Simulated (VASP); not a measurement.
# AlInN2 (an interface model) in VASP: further runs

AlInN2 (an interface model) is run at these levels: r2SCAN, PBEsol; tasks: single point.

Everything below comes from runs of VASP 6.6.1. Logs are shortened: lines on timing, memory, paths and dates and some standing lists are left out, and cuts for length are marked.

## Step 1: The cell of the first run

The cell holds layers of an interface, 12 atoms: a = 3.537 Å, b = 3.537 Å, c = 15.213 Å, α = 90.00°, β = 90.00°, γ = 120.00°.

## Step 2: Single point, r2SCAN

POSCAR reads:

```
AlInN2
1.0
    3.5369290000      0.0000000000      0.0000000000
   -1.7684650000      3.0630700000      0.0000000000
    0.0000000000      0.0000000000     15.2127870000
Al In N
3 3 6
Direct
    0.6666670000      0.3333330000      0.1412340000
    0.6666670000      0.3333330000      0.4317410000
    0.3333330000      0.6666670000      0.2855670000
    0.6666670000      0.3333330000      0.7831870000
    0.3333330000      0.6666670000      0.5965820000
    0.3333330000      0.6666670000      0.9695970000
    0.3333330000      0.6666670000      0.1163290000
    0.3333330000      0.6666670000      0.4082340000
    0.3333330000      0.6666670000      0.7422230000
    0.6666670000      0.3333330000      0.2637850000
    0.6666670000      0.3333330000      0.5569350000
    0.6666670000      0.3333330000      0.9286150000
```

INCAR.step1 reads:

```
SYSTEM = AlInN2
PREC = Accurate
ENCUT = 580
ISMEAR = -1
SIGMA = 0.05
LREAL = .FALSE.
LASPH = .TRUE.
NELM = 120
NBANDS = 51
GGA = PE
ALGO = Normal
EDIFF = 1E-5
LWAVE = .TRUE.
LCHARG = .FALSE.
GGA_COMPAT = .FALSE.
```

INCAR.step2 reads:

```
SYSTEM = AlInN2
PREC = Accurate
ENCUT = 580
EDIFF = 1E-6
ISMEAR = -1
SIGMA = 0.05
LREAL = .FALSE.
LASPH = .TRUE.
NELM = 120
ALGO = Normal
ISIF = 2
LWAVE = .FALSE.
LCHARG = .FALSE.
METAGGA = R2SCAN
LMIXTAU = .TRUE.
NBANDS = 51
ISTART = 1
GGA_COMPAT = .FALSE.
```

KPOINTS reads:

```
Automatic mesh
0
G
  4 4 1
  0 0 0
```

Potentials or basis: VASP PAW PBE potentials, release 64 (Al, In_d, N).

Command:

```sh
> cat potpaw_PBE.64/Al/POTCAR potpaw_PBE.64/In_d/POTCAR potpaw_PBE.64/N/POTCAR > POTCAR
> cp INCAR.step1 INCAR
> mpirun -np 1 vasp_std > vasp.out
> cp INCAR.step2 INCAR
> mpirun -np 1 vasp_std > vasp.out
```

OUTCAR:

```text
SYSTEM = AlInN2
   PREC = Accurate
   ENCUT = 580
   EDIFF = 1E-6
   ISMEAR = -1
   LREAL = .FALSE.
   LASPH = .TRUE.
   NELM = 120
   ISIF = 2
   METAGGA = R2SCAN
   ISTART = 1

 ion  position               nearest neighbor table
   1  0.667  0.333  0.141-  10 1.86   7 2.08   7 2.08   7 2.08   3 3.00   3 3.00   3 3.00   6 3.31
                             6 3.31   6 3.31
   2  0.667  0.333  0.432-  11 1.90   8 2.07   8 2.07   8 2.07  10 2.56   3 3.02   3 3.02   3 3.02
                             5 3.23   5 3.23   5 3.23
   3  0.333  0.667  0.286-   8 1.87  10 2.07  10 2.07  10 2.07   1 3.00   1 3.00   1 3.00   2 3.02
                             2 3.02   2 3.02
   4  0.667  0.333  0.783-   9 2.14   9 2.14   9 2.14  12 2.21   6 3.49   6 3.49   6 3.49   5 3.50
                             5 3.50   5 3.50
   5  0.333  0.667  0.597-  11 2.13  11 2.13  11 2.13   9 2.22   8 2.87   2 3.23   2 3.23   2 3.23
                             4 3.50   4 3.50   4 3.50
   6  0.333  0.667  0.970-  12 2.14  12 2.14  12 2.14   7 2.23   1 3.31   1 3.31   1 3.31   4 3.49
                             4 3.49   4 3.49
   7  0.333  0.667  0.116-   1 2.08   1 2.08   1 2.08   6 2.23
   8  0.333  0.667  0.408-   3 1.87   2 2.07   2 2.07   2 2.07   5 2.87
   9  0.333  0.667  0.742-   4 2.14   4 2.14   4 2.14   5 2.22
  10  0.667  0.333  0.264-   1 1.86   3 2.07   3 2.07   3 2.07   2 2.56
  11  0.667  0.333  0.557-   2 1.90   5 2.13   5 2.13   5 2.13
  12  0.667  0.333  0.929-   6 2.14   6 2.14   6 2.14   4 2.21

  LATTYP: Found a hexagonal cell.
 ALAT       =     3.5369290000
 C/A-ratio  =     4.3011287476

  Lattice vectors:

 A1 = (   3.5369290000,   0.0000000000,   0.0000000000)
 A2 = (  -1.7684650000,   3.0630700000,   0.0000000000)
 A3 = (   0.0000000000,   0.0000000000,  15.2127870000)

Analysis of symmetry for initial positions (statically):
=====================================================================
 Subroutine PRICEL returns:
 Original cell was already a primitive cell.

 Routine SETGRP: Setting up the symmetry group for a
 hexagonal supercell.

 Subroutine GETGRP returns: Found  6 space group operations
 (whereof  6 operations were pure point group operations)
 out of a pool of 24 trial point group operations.

The static configuration has the point symmetry C_3v.

Analysis of symmetry for dynamics (positions and initial velocities):
=====================================================================
 Subroutine PRICEL returns:
 Original cell was already a primitive cell.

 Routine SETGRP: Setting up the symmetry group for a
 hexagonal supercell.

 Subroutine GETGRP returns: Found  6 space group operations
 (whereof  6 operations were pure point group operations)
 out of a pool of 24 trial point group operations.

The dynamic configuration has the point symmetry C_3v.

 Subroutine INISYM returns: Found  6 space group operations
 (whereof  6 operations are pure point group operations),
 and found     1 'primitive' translations

----------------------------------------------------------------------------------------

                                     Primitive cell

  volume of cell :     164.8132

  direct lattice vectors                    reciprocal lattice vectors
     3.536929000  0.000000000  0.000000000     0.282731149  0.163234971  0.000000000
    -1.768465000  3.063070000  0.000000000     0.000000000  0.326469849  0.000000000
     0.000000000  0.000000000 15.212787000     0.000000000  0.000000000  0.065734175

  length of vectors
     3.536929000  3.536928934 15.212787000     0.326469843  0.326469849  0.065734175

  position of ions in fractional coordinates (direct lattice)
     0.666667000  0.333333000  0.141234000
     0.666667000  0.333333000  0.431741000
     0.333333000  0.666667000  0.285567000
     0.666667000  0.333333000  0.783187000
     0.333333000  0.666667000  0.596582000
     0.333333000  0.666667000  0.969597000
     0.333333000  0.666667000  0.116329000
     0.333333000  0.666667000  0.408234000
     0.333333000  0.666667000  0.742223000
     0.666667000  0.333333000  0.263785000
     0.666667000  0.333333000  0.556935000
     0.666667000  0.333333000  0.928615000

  ion indices of the primitive-cell ions
   primitive index   ion index
                 1           1
                 2           2
                 3           3
                 4           4
                 5           5
                 6           6
                 7           7
                 8           8
                 9           9
                10          10
                11          11
                12          12

----------------------------------------------------------------------------------------

 KPOINTS: Automatic mesh

Automatic generation of k-mesh.
 Grid dimensions read from file:
 generate k-points for:    4    4    1

 Generating k-lattice:

  Cartesian coordinates                     Fractional coordinates (reciprocal lattice)
     0.070682787  0.040808743  0.000000000     0.250000000 -0.000000000  0.000000000
     0.000000000  0.081617462  0.000000000     0.000000000  0.250000000  0.000000000
     0.000000000  0.000000000  0.065734175     0.000000000  0.000000000  1.000000000

  Length of vectors
     0.081617461  0.081617462  0.065734175

  Shift w.r.t. Gamma in fractional coordinates (k-lattice)
     0.000000000  0.000000000  0.000000000

 Subroutine IBZKPT returns following result:
 ===========================================

 Found      4 irreducible k-points:

 Following reciprocal coordinates:
            Coordinates               Weight
  0.000000  0.000000  0.000000      1.000000
  0.250000  0.000000  0.000000      6.000000
  0.500000  0.000000  0.000000      3.000000
  0.250000  0.250000  0.000000      6.000000
   k-points           NKPTS =      4   k-points in BZ     NKDIM =      4   number of bands    NBANDS=     51
   number of dos      NEDOS =    301   number of ions     NIONS =     12
   total plane-waves  NPLWV =  94080
   dimension x,y,z NGX =    28 NGY =   28 NGZ =  120
   dimension x,y,z NGXF=    56 NGYF=   56 NGZF=  240
   ions per type =               3   3   6
   NGX,Y,Z   is equivalent  to a cutoff of  13.16, 13.16, 13.11 a.u.
   NGXF,Y,Z  is equivalent  to a cutoff of  26.32, 26.32, 26.23 a.u.
 SYSTEM =  AlInN2
   PREC   = accura    normal or accurate (medium, high low for compatibility)
   ISTART =      1    job   : 0-new  1-cont  2-samecut
   ICHARG =      0    charge: 1-file 2-atom 10-const
   ISPIN  =      1    spin polarized calculation?
   LNONCOLLINEAR =      F non collinear calculations
   LSORBIT =      F    spin-orbit coupling
   LASPH  =      T    aspherical Exc in radial PAW
   ENCUT  =  580.0 eV  42.63 Ry    6.53 a.u.   6.95  6.95 29.87*2*pi/ulx,y,z
   NELM   =    120;   NELMIN=  2; NELMDL=  0     # of ELM steps
   EDIFF  = 0.1E-05   stopping-criterion for ELM
   LREAL  =      F    real-space projection
   EDIFFG = 0.1E-04   stopping-criterion for IOM
   NSW    =      0    number of steps for IOM
   IBRION =     -1    ionic relax: 0-MD 1-quasi-New 2-CG
   NFREE  =      0    steps in history (QN), initial steepest desc. (CG)
   ISIF   =      2    stress and relaxation
   ISYM   =      2    0-nonsym 1-usesym 2-fastsym
   POTIM  = 0.5000    time-step for ionic-motion
   TEBEG  =    0.0;   TEEND  =   0.0 temperature during run
   PSTRESS=    0.0 pullay stress
   NELECT =      78.0000    total number of electrons
   NUPDOWN=      -1.0000    fix difference up-down
   EMIN   =  10.00;   EMAX   =-10.00  energy-range for DOS
   EFERMI =   0.00;   METHOD = LEGACY
   ISMEAR =    -1;   SIGMA  =   0.05  broadening in eV -4-tet -1-fermi 0-gaus
   EFERMI_NEDOS =   21; number of points for ismear=-14 and -15
   IALGO  =     38    algorithm
   IMIX   =      4    mixing-type and parameters
     AMIX     =   0.40;   BMIX     =  1.00
     AMIX_MAG =   1.60;   BMIX_MAG =  1.00
  volume/ion in A,a.u.               =      13.73        92.68
  Fermi-wavevector in a.u.,A,eV,Ry     =   1.275780  2.410874 22.145030  1.627614
  Thomas-Fermi vector in A             =   2.408473
   LORBIT       =      0    0 simple, 1 ext, 2 COOP (PROOUT), +10 PAW based schemes
   METAGGA = R2SCAN    functional components
   LHFCALC =     F    Hartree Fock is set to
   AEXX    =    0.0000 exact exchange contribution
   IVDW    =     0    specifies the selected vdW correction
   LEPSILON=     F    determine dielectric tensor
   LRPA    =     F    only Hartree local field effects (RPA)
 non-spin polarized calculation
  energy-cutoff  :      580.00
  volume of cell :      164.81
 maximum number of plane-waves:      5257
 NGX is ok and might be reduce to    28
   NGX = 13   NGY = 13   NGZ = 59

 number of electron      78.0000013 magnetization

 Free energy of the ion-electron system (eV)
  ---------------------------------------------------
  ext. energy  EPLUGINS =         0.00000000
  ---------------------------------------------------
  free energy    TOTEN  =      -150.69692157 eV

  energy without entropy =     -150.69686345  energy(sigma->0) =     -150.69689251

 E-fermi :   6.5210     XC(G=0): -11.1555

 val. band max:        6.1083879946   @ k =   0.0000   0.0000   0.0000
 cond. band min:       6.8988927917   @ k =   0.0000   0.0000   0.0000
 fundamental gap:      0.7905047971
 Fermi energy:         6.5210112939

 k-point     1 :       0.0000    0.0000    0.0000
  band No.  band energies     occupation
      1     -10.0063      2.00000
      2      -9.8578      2.00000
      3      -9.3826      2.00000
      4      -9.2339      2.00000
      5      -8.8679      2.00000
      6      -8.2044      2.00000
[... 43 lines left out ...]
     50      14.6598      0.00000
     51      14.6598      0.00000

 k-point     2 :       0.2500    0.0000    0.0000
  band No.  band energies     occupation
      1      -9.8561      2.00000
      2      -9.5805      2.00000
      3      -9.3827      2.00000
      4      -9.0669      2.00000
      5      -8.7308      2.00000
      6      -8.0824      2.00000
[... 43 lines left out ...]
     50      13.8327      0.00000
     51      14.4418      0.00000

 k-point     3 :       0.5000    0.0000    0.0000
  band No.  band energies     occupation
      1      -9.9001      2.00000
      2      -9.4354      2.00000
      3      -9.0841      2.00000
      4      -9.0342      2.00000
      5      -8.4387      2.00000
      6      -8.0489      2.00000
[... 43 lines left out ...]
     50      14.1370      0.00000
     51      14.9330      0.00000

 k-point     4 :       0.2500    0.2500    0.0000
  band No.  band energies     occupation
      1      -9.8807      2.00000
      2      -9.4156      2.00000
      3      -9.0969      2.00000
      4      -9.0154      2.00000
      5      -8.4457      2.00000
      6      -8.0631      2.00000
[... 43 lines left out ...]
     50      13.5548      0.00000
     51      13.8708      0.00000

------------------------ aborting loop because EDIFF is reached ----------------------------------------

  FORCE on cell =-STRESS in cart. coord.  units (eV):
  Direction    XX          YY          ZZ          XY          YZ          ZX
  --------------------------------------------------------------------------------------
  -------------------------------------------------------------------------------------
  Total      -14.3652925    -14.3652891      0.2746174      0.0000023      0.0000000     -0.0000000
  in kB     -139.6474496   -139.6474162      2.6696027      0.0000228      0.0000000     -0.0000000
  external PRESSURE =     -92.2084210 kB  Pullay stress =       0.0000000 kB

 VOLUME and BASIS-vectors are now :
 -----------------------------------------------------------------------------
  energy-cutoff  :      580.00
  volume of cell :      164.81
      direct lattice vectors                 reciprocal lattice vectors
     3.536929000  0.000000000  0.000000000     0.282731149  0.163234971  0.000000000
    -1.768465000  3.063070000  0.000000000     0.000000000  0.326469849  0.000000000
     0.000000000  0.000000000 15.212787000     0.000000000  0.000000000  0.065734175

 POSITION                                       TOTAL-FORCE (eV/Angst)
 -----------------------------------------------------------------------------------
      1.76847      1.02102      2.14856         0.000000      0.000000      0.214782
      1.76847      1.02102      6.56798         0.000000      0.000000      0.141898
     -0.00000      2.04205      4.34427        -0.000000      0.000000      0.142383
      1.76847      1.02102     11.91446         0.000000     -0.000000     -0.036461
     -0.00000      2.04205      9.07567         0.000000     -0.000000     -0.049665
     -0.00000      2.04205     14.75027         0.000000     -0.000000     -0.067984
     -0.00000      2.04205      1.76969         0.000000      0.000000      0.025656
     -0.00000      2.04205      6.21038         0.000000     -0.000000     -0.131370
     -0.00000      2.04205     11.29128        -0.000000      0.000000      0.027412
      1.76847      1.02102      4.01291        -0.000000      0.000000     -0.161995
      1.76847      1.02102      8.47253         0.000000     -0.000000     -0.142932
      1.76847      1.02102     14.12682        -0.000000      0.000000      0.038276
 -----------------------------------------------------------------------------------
    total drift:                                0.000820     -0.000473      0.024582

  FREE ENERGIE OF THE ION-ELECTRON SYSTEM (eV)
  ---------------------------------------------------
  free  energy   TOTEN  =      -150.6969215739 eV

  energy  without entropy=     -150.6968634496  energy(sigma->0) =     -150.69689251
```

Run time: 6.3 min. Hardware: 1 thread of Intel Xeon (Emerald Rapids), shared host; peak memory 0.34 GiB.

What came out:

- Free energy: -150.6969 eV
- Pressure: -9.2 GPa
- Largest force: 0.215 eV/Å
- Band gap on the k mesh: 0.79 eV

Forces in eV/Å, atoms in the order of the input:
```
Al   0.000  0.000  0.215
Al   0.000  0.000  0.142
Al   0.000  0.000  0.142
In   0.000  0.000 -0.036
In   0.000  0.000 -0.050
In   0.000  0.000 -0.068
N    0.000  0.000  0.026
N    0.000  0.000 -0.131
N    0.000  0.000  0.027
N    0.000  0.000 -0.162
N    0.000  0.000 -0.143
N    0.000  0.000  0.038
```

Levels at points of the mesh, in eV from the valence-band top:
| k point | band 35 | band 36 | band 37 | band 38 | band 39 | band 40 | band 41 | band 42 | band 43 | band 44 |
| --- | --- | --- | --- | --- | --- | --- | --- | --- | --- | --- |
| (0.00, 0.00, 0.00) | -0.44 | -0.44 | -0.30 | 0.00 | 0.00 | 0.79 | 2.49 | 2.66 | 3.35 | 4.14 |
| (0.50, 0.00, 0.00) | -1.81 | -1.59 | -1.18 | -0.93 | -0.92 | 3.31 | 3.77 | 4.05 | 4.69 | 5.16 |

Caveat: the k points lie up to 0.51 Å⁻¹ apart; semilocal functionals underestimate gaps, and a narrow one can read as zero; the PAW data sets were made with another functional, which shifts forces and pressure a little; spin-orbit coupling is left out, which moves the levels of the heavy elements.

## Step 3: Single point, PBEsol

INCAR reads:

```
SYSTEM = AlInN2
  ALGO = Normal
  EDIFF = 1E-6
  ENCUT = 520
  GGA = PS
  GGA_COMPAT = .FALSE.
  ISIF = 2
  ISMEAR = -1
  LASPH = .TRUE.
  LCHARG = .FALSE.
  LREAL = .FALSE.
  LWAVE = .FALSE.
  NBANDS = 51
  NELM = 120
  PREC = Accurate
  SIGMA = 0.05
```

KPOINTS reads:

```
k-points
0
G
  6 6 1
  0 0 0
```

POSCAR, as its differences from that of step 2:

```diff
@@ -2,5 +2,5 @@
 1.0
-    3.5369290000      0.0000000000      0.0000000000
-   -1.7684650000      3.0630700000      0.0000000000
-    0.0000000000      0.0000000000     15.2127870000
+    3.5369287890      0.0000002887      0.0000000000
+   -1.7684646445      3.0630700384      0.0000000000
+    0.0000000000      0.0000000000     15.2127867606
 Al In N
```

Potentials or basis: VASP PAW PBE potentials, release 64 (Al, In_d, N).

Command:

```sh
> cat potpaw_PBE.64/Al/POTCAR potpaw_PBE.64/In_d/POTCAR potpaw_PBE.64/N/POTCAR > POTCAR
> mpirun -np 1 vasp_std > vasp.out
```

Wall time 2.1 min (1 thread of Intel Xeon (Emerald Rapids), shared host); peak memory 0.31 GiB.

Results (log left out):

```
Free energy            : -79.2625 eV
Pressure               : -9.1 GPa
Largest force          : 0.020 eV/Å
Band gap on the k mesh : 0.50 eV
```

Forces on the atoms (eV/Å):
```
Al   0.000  0.000 -0.020
Al   0.000  0.000 -0.006
Al   0.000  0.000 -0.016
In   0.000  0.000 -0.007
In   0.000  0.000 -0.005
In   0.000  0.000 -0.009
N    0.000  0.000  0.019
N    0.000  0.000  0.016
N    0.000  0.000  0.007
N    0.000  0.000  0.014
N    0.000  0.000  0.000
N    0.000  0.000  0.007
```

Stress tensor (GPa, compression positive):
```
-13.69   0.00   0.00
  0.00 -13.69   0.00
  0.00   0.00   0.20
```

Levels at points of the mesh, in eV from the valence-band top:
```
           k point  band 35  band 36  band 37  band 38  band 39  band 40  band 41  band 42  band 43  band 44
(0.00, 0.00, 0.00)    -0.42    -0.42    -0.26     0.00     0.00     0.50     2.12     2.20     2.85     3.60
(0.50, 0.00, 0.00)    -1.70    -1.52    -1.10    -0.88    -0.86     2.85     3.30     3.51     4.15     4.58
```

Caveat: semilocal functionals underestimate gaps, and a narrow one can read as zero; the PAW data sets were made with another functional, which shifts forces and pressure a little; spin-orbit coupling is left out, which moves the levels of the heavy elements.
